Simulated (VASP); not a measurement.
# Cr (Fd-3m) in VASP: further runs

The runs below take Cr through single point, with LDA.

Everything below comes from runs of VASP 6.6.1. Logs are shortened: lines on timing, memory, paths and dates and some standing lists are left out, and cuts for length are marked.

## Step 1: The cell of the first run

The structure is cubic, space group Fd-3m (No. 227). Conventional cell: a = 4.737 Å, b = 4.737 Å, c = 4.737 Å, α = 90.00°, β = 90.00°, γ = 90.00°. Cr (site symmetry -43m) has 4 Cr at 2.05 Å within 2.7 Å.

This isn't the form of Cr at room conditions, which is bcc.

## Step 2: Single point, LDA (13.28 Å³/atom)

Contents of INCAR:

```
SYSTEM = Cr
PREC = Accurate
ENCUT = 700
EDIFF = 1E-6
ISMEAR = -1
SIGMA = 0.1
LREAL = .False.
LASPH = .True.
NELM = 120
ALGO = Normal
ISIF = 2
LWAVE = .False.
LCHARG = .False.
NBANDS = 21
GGA_COMPAT = .False.
```

Contents of KPOINTS:

```
regular mesh
0
Gamma
  18 18 18
  0 0 0
```

Contents of POSCAR:

```
Cr
1.0
    0.0000000000      2.3682847572      2.3682847572
    2.3682847572      0.0000000000      2.3682847572
    2.3682847572      2.3682847572      0.0000000000
Cr
2
Direct
    0.1250000000      0.1250000000      0.1250000000
    0.8750000000      0.8750000000      0.8750000000
```

Potentials or basis: VASP PAW LDA potentials, release 64 (Cr_sv).

The run is started by

```console
$ cat potpaw_LDA.64/Cr_sv/POTCAR > POTCAR
$ mpirun -np 1 vasp_std > vasp.out
```

OUTCAR:

```text
SYSTEM = Cr
   PREC = Accurate
   ENCUT = 700
   EDIFF = 1E-6
   ISMEAR = -1
   LREAL = .False.
   LASPH = .True.
   NELM = 120
   ISIF = 2

 ion  position               nearest neighbor table
   1  0.125  0.125  0.125-   2 2.05   2 2.05   2 2.05   2 2.05
   2  0.875  0.875  0.875-   1 2.05   1 2.05   1 2.05   1 2.05

  LATTYP: Found a face centered cubic cell.
 ALAT       =     4.7365695144

  Lattice vectors:

 A1 = (   0.0000000000,   2.3682847572,   2.3682847572)
 A2 = (   2.3682847572,   0.0000000000,   2.3682847572)
 A3 = (   2.3682847572,   2.3682847572,   0.0000000000)

Analysis of symmetry for initial positions (statically):
=====================================================================
 Subroutine PRICEL returns:
 Original cell was already a primitive cell.

 Routine SETGRP: Setting up the symmetry group for a
 face centered cubic supercell.

 Subroutine GETGRP returns: Found 48 space group operations
 (whereof 12 operations were pure point group operations)
 out of a pool of 48 trial point group operations.

The static configuration has the point symmetry D_3d.
 The point group associated with its full space group is O_h .

Analysis of symmetry for dynamics (positions and initial velocities):
=====================================================================
 Subroutine PRICEL returns:
 Original cell was already a primitive cell.

 Routine SETGRP: Setting up the symmetry group for a
 face centered cubic supercell.

 Subroutine GETGRP returns: Found 48 space group operations
 (whereof 12 operations were pure point group operations)
 out of a pool of 48 trial point group operations.

The dynamic configuration has the point symmetry D_3d.
 The point group associated with its full space group is O_h .

 Subroutine INISYM returns: Found 48 space group operations
 (whereof 12 operations are pure point group operations),
 and found     1 'primitive' translations

----------------------------------------------------------------------------------------

                                     Primitive cell

  volume of cell :      26.5663

  direct lattice vectors                    reciprocal lattice vectors
     0.000000000  2.368284757  2.368284757    -0.211123261  0.211123261  0.211123261
     2.368284757  0.000000000  2.368284757     0.211123261 -0.211123261  0.211123261
     2.368284757  2.368284757  0.000000000     0.211123261  0.211123261 -0.211123261

  length of vectors
     3.349260423  3.349260423  3.349260423     0.365676214  0.365676214  0.365676214

  position of ions in fractional coordinates (direct lattice)
     0.125000000  0.125000000  0.125000000
     0.875000000  0.875000000  0.875000000

  ion indices of the primitive-cell ions
   primitive index   ion index
                 1           1
                 2           2

----------------------------------------------------------------------------------------

 KPOINTS: regular mesh

Automatic generation of k-mesh.
 Grid dimensions read from file:
 generate k-points for:   18   18   18

 Generating k-lattice:

  Cartesian coordinates                     Fractional coordinates (reciprocal lattice)
    -0.011729070  0.011729070  0.011729070     0.055555556  0.000000000  0.000000000
     0.011729070 -0.011729070  0.011729070     0.000000000  0.055555556  0.000000000
     0.011729070  0.011729070 -0.011729070     0.000000000  0.000000000  0.055555556

  Length of vectors
     0.020315345  0.020315345  0.020315345

  Shift w.r.t. Gamma in fractional coordinates (k-lattice)
     0.000000000  0.000000000  0.000000000

 Subroutine IBZKPT returns following result:
 ===========================================

 Found    195 irreducible k-points:

 Following reciprocal coordinates:
            Coordinates               Weight
  0.000000  0.000000  0.000000      1.000000
  0.055556  0.000000  0.000000      8.000000
  0.111111  0.000000  0.000000      8.000000
  0.166667  0.000000  0.000000      8.000000
  0.222222  0.000000  0.000000      8.000000
  0.277778  0.000000  0.000000      8.000000
[... 16 lines left out ...]
 -0.277778  0.055556  0.000000     24.000000
 -0.222222  0.055556  0.000000     24.000000
 [... further k-points ...]
   k-points           NKPTS =    195   k-points in BZ     NKDIM =    195   number of bands    NBANDS=     21
   number of dos      NEDOS =    301   number of ions     NIONS =      2
   total plane-waves  NPLWV =  27000
   dimension x,y,z NGX =    30 NGY =   30 NGZ =   30
   dimension x,y,z NGXF=    60 NGYF=   60 NGZF=   60
   ions per type =               2
   NGX,Y,Z   is equivalent  to a cutoff of  14.89, 14.89, 14.89 a.u.
   NGXF,Y,Z  is equivalent  to a cutoff of  29.78, 29.78, 29.78 a.u.
 SYSTEM =  Cr
   PREC   = accura    normal or accurate (medium, high low for compatibility)
   ISTART =      0    job   : 0-new  1-cont  2-samecut
   ICHARG =      2    charge: 1-file 2-atom 10-const
   ISPIN  =      1    spin polarized calculation?
   LNONCOLLINEAR =      F non collinear calculations
   LSORBIT =      F    spin-orbit coupling
   LASPH  =      T    aspherical Exc in radial PAW
   ENCUT  =  700.0 eV  51.45 Ry    7.17 a.u.   7.23  7.23  7.23*2*pi/ulx,y,z
   NELM   =    120;   NELMIN=  2; NELMDL= -5     # of ELM steps
   EDIFF  = 0.1E-05   stopping-criterion for ELM
   LREAL  =      F    real-space projection
   EDIFFG = 0.1E-04   stopping-criterion for IOM
   NSW    =      0    number of steps for IOM
   IBRION =     -1    ionic relax: 0-MD 1-quasi-New 2-CG
   NFREE  =      0    steps in history (QN), initial steepest desc. (CG)
   ISIF   =      2    stress and relaxation
   ISYM   =      2    0-nonsym 1-usesym 2-fastsym
   POTIM  = 0.5000    time-step for ionic-motion
   TEBEG  =    0.0;   TEEND  =   0.0 temperature during run
   PSTRESS=    0.0 pullay stress
   NELECT =      28.0000    total number of electrons
   NUPDOWN=      -1.0000    fix difference up-down
   EMIN   =  10.00;   EMAX   =-10.00  energy-range for DOS
   EFERMI =   0.00;   METHOD = LEGACY
   ISMEAR =    -1;   SIGMA  =   0.10  broadening in eV -4-tet -1-fermi 0-gaus
   EFERMI_NEDOS =   21; number of points for ismear=-14 and -15
   IALGO  =     38    algorithm
   IMIX   =      4    mixing-type and parameters
     AMIX     =   0.40;   BMIX     =  1.00
     AMIX_MAG =   1.60;   BMIX_MAG =  1.00
  volume/ion in A,a.u.               =      13.28        89.64
  Fermi-wavevector in a.u.,A,eV,Ry     =   1.666033  3.148346 37.765226  2.775666
  Thomas-Fermi vector in A             =   2.752299
   LORBIT       =      0    0 simple, 1 ext, 2 COOP (PROOUT), +10 PAW based schemes
   GGA     = CA    functional components
   LHFCALC =     F    Hartree Fock is set to
   AEXX    =    0.0000 exact exchange contribution
   IVDW    =     0    specifies the selected vdW correction
   LEPSILON=     F    determine dielectric tensor
   LRPA    =     F    only Hartree local field effects (RPA)
 non-spin polarized calculation
  energy-cutoff  :      700.00
  volume of cell :       26.57
 maximum number of plane-waves:      1139
 NGX is ok and might be reduce to    30
   NGX = 15   NGY = 15   NGZ = 15

 number of electron      27.9999989 magnetization

 Free energy of the ion-electron system (eV)
  ---------------------------------------------------
  ext. energy  EPLUGINS =         0.00000000
  ---------------------------------------------------
  free energy    TOTEN  =       -16.71798304 eV

  energy without entropy =      -16.61915407  energy(sigma->0) =      -16.66856855

 E-fermi :  11.0669     XC(G=0): -12.8341

 val. band max:       11.0580616978   @ k =   0.2778   0.1111   0.0000
 cond. band min:      11.0749758905   @ k =   0.5000   0.3889   0.0000
 fundamental gap:      0.0169141928
 Fermi energy:        11.0669178831

 k-point     1 :       0.0000    0.0000    0.0000
  band No.  band energies     occupation
      1     -59.5491      2.00000
      2     -58.3223      2.00000
      3     -31.5677      2.00000
      4     -31.5677      2.00000
      5     -31.5677      2.00000
      6     -30.1641      2.00000
[... 13 lines left out ...]
     20      26.7208      0.00000
     21      26.7540      0.00000

 k-point     2 :       0.0556    0.0000    0.0000
  band No.  band energies     occupation
      1     -59.5423      2.00000
      2     -58.3296      2.00000
      3     -31.5741      2.00000
      4     -31.5741      2.00000
      5     -31.5686      2.00000
      6     -30.1635      2.00000
[... 13 lines left out ...]
     20      25.4753      0.00000
     21      26.6183      0.00000

 k-point     3 :       0.1111    0.0000    0.0000
  band No.  band energies     occupation
      1     -59.5226      2.00000
      2     -58.3511      2.00000
      3     -31.5920      2.00000
      4     -31.5920      2.00000
      5     -31.5713      2.00000
      6     -30.1620      2.00000
[... 13 lines left out ...]
     20      24.1090      0.00000
     21      26.3310      0.00000

 k-point     4 :       0.1667    0.0000    0.0000
  band No.  band energies     occupation
      1     -59.4909      2.00000
      2     -58.3855      2.00000
      3     -31.6187      2.00000
      4     -31.6187      2.00000
      5     -31.5758      2.00000
      6     -30.1590      2.00000
[... 13 lines left out ...]
     20      22.7031      0.00000
     21      25.7499      0.00000

 k-point     5 :       0.2222    0.0000    0.0000
  band No.  band energies     occupation
      1     -59.4490      2.00000
      2     -58.4306      2.00000
      3     -31.6500      2.00000
      4     -31.6500      2.00000
      5     -31.5822      2.00000
      6     -30.1543      2.00000
[... 13 lines left out ...]
     20      21.2745      0.00000
     21      25.1015      0.00000
[... 382 lines left out ...]
     20      17.0075      0.00000
     21      23.5307      0.00000

 k-point    22 :      -0.3333    0.0556    0.0000
  band No.  band energies     occupation
      1     -59.3258      2.00000
      2     -58.5618      2.00000
      3     -31.7623      2.00000
      4     -31.7138      2.00000
      5     -31.5621      2.00000
      6     -30.1723      2.00000
[... 13 lines left out ...]
     20      18.1057      0.00000
     21      23.5888      0.00000

 k-point    23 :      -0.2778    0.0556    0.0000
  band No.  band energies     occupation
      1     -59.3772      2.00000
      2     -58.5073      2.00000
      3     -31.7342      2.00000
      4     -31.6843      2.00000
      5     -31.5598      2.00000
      6     -30.1746      2.00000
[... 13 lines left out ...]
     20      19.4064      0.00000
     21      23.7609      0.00000

 k-point    24 :      -0.2222    0.0556    0.0000
  band No.  band energies     occupation
      1     -59.4277      2.00000
      2     -58.4535      2.00000
      3     -31.7001      2.00000
      4     -31.6522      2.00000
      5     -31.5583      2.00000
      6     -30.1761      2.00000
[... 13 lines left out ...]
     20      20.8058      0.00000
     21      24.0386      0.00000

 [... further k-points ...]

------------------------ aborting loop because EDIFF is reached ----------------------------------------

  FORCE on cell =-STRESS in cart. coord.  units (eV):
  Direction    XX          YY          ZZ          XY          YZ          ZX
  --------------------------------------------------------------------------------------
  -------------------------------------------------------------------------------------
  Total        3.3557864      3.3557864      3.3557864     -0.0000000      0.0000000     -0.0000000
  in kB      202.3825844    202.3825844    202.3825844     -0.0000000      0.0000000     -0.0000000
  external PRESSURE =     202.3825844 kB  Pullay stress =       0.0000000 kB

 VOLUME and BASIS-vectors are now :
 -----------------------------------------------------------------------------
  energy-cutoff  :      700.00
  volume of cell :       26.57
      direct lattice vectors                 reciprocal lattice vectors
     0.000000000  2.368284757  2.368284757    -0.211123261  0.211123261  0.211123261
     2.368284757  0.000000000  2.368284757     0.211123261 -0.211123261  0.211123261
     2.368284757  2.368284757  0.000000000     0.211123261  0.211123261 -0.211123261

 POSITION                                       TOTAL-FORCE (eV/Angst)
 -----------------------------------------------------------------------------------
      0.59207      0.59207      0.59207         0.000000      0.000000      0.000000
      4.14450      4.14450      4.14450        -0.000000     -0.000000     -0.000000
 -----------------------------------------------------------------------------------
    total drift:                               -0.000000      0.000000      0.000000

  FREE ENERGIE OF THE ION-ELECTRON SYSTEM (eV)
  ---------------------------------------------------
  free  energy   TOTEN  =       -16.7179830423 eV

  energy  without entropy=      -16.6191540651  energy(sigma->0) =      -16.66856855
```

Wall time 98 s (1 thread of Intel Xeon 6975P-C (Granite Rapids), shared host); peak memory 0.24 GiB.

Results:

| Item | Value |
| --- | --- |
| Free energy | -16.7180 eV |
| Pressure | 20.2 GPa |
| Band gap on the k mesh | zero (bands 14 and 15 overlap by 0.73 eV) |

Caveat: the cell stands under pressure; the run has no spin polarisation. Spin polarisation is off, so any magnetic state and its effect on volume and gap are missing.

## Step 3: Single point, LDA (13.89 Å³/atom)

This run uses another cell than the first one, of 13.89 Å³/atom.

Contents of INCAR:

```
SYSTEM = Cr
ALGO = Normal ; EDIFF = 1E-6
ENCUT = 700 ; GGA_COMPAT = .False.
ISIF = 2 ; ISMEAR = -1
LASPH = .True. ; LCHARG = .False.
LREAL = .False. ; LWAVE = .False.
NBANDS = 21 ; NELM = 120
PREC = Accurate ; SIGMA = 0.1
```

Contents of KPOINTS:

```
k-points
0
Gamma
  18 18 18
  0 0 0
```

Contents of POSCAR:

```
Cr
1.0
    0.0000000000      2.4036375029      2.4036375029
    2.4036375029      0.0000000000      2.4036375029
    2.4036375029      2.4036375029      0.0000000000
Cr
2
Direct
    0.1250000000      0.1250000000      0.1250000000
    0.8750000000      0.8750000000      0.8750000000
```

Potentials or basis: VASP PAW LDA potentials, release 64 (Cr_sv).

The run is started by

```console
$ cat potpaw_LDA.64/Cr_sv/POTCAR > POTCAR
$ mpirun -np 1 vasp_std > vasp.out
```

It took 2.1 min on 1 thread of Intel Xeon Platinum 8559C (Emerald Rapids), shared host; peak memory 0.25 GiB.

Results (log left out):

```
Free energy            : -16.8411 eV
Pressure               : 12.0 GPa
Band gap on the k mesh : zero (bands 14 and 15 overlap by 0.71 eV)
```

Levels at points of the mesh, in eV from the Fermi level:
```csv
k point,band 10,band 11,band 12,band 13,band 14,band 15,band 16,band 17,band 18,band 19
"(0.00, 0.00, 0.00)",-2.19,-2.19,-1.33,-1.33,-1.33,1.19,1.19,1.19,3.74,3.74
"(0.50, 0.00, 0.00)",-2.25,-2.06,-2.06,-1.45,-1.45,0.20,2.12,2.12,3.30,3.30
"(0.50, 0.50, 0.00)",-3.48,-1.35,-1.35,0.27,0.27,0.67,0.67,3.58,3.58,4.82
```

Caveat: the cell stands under pressure; the run has no spin polarisation. Spin polarisation is off, so any magnetic state and its effect on volume and gap are missing.
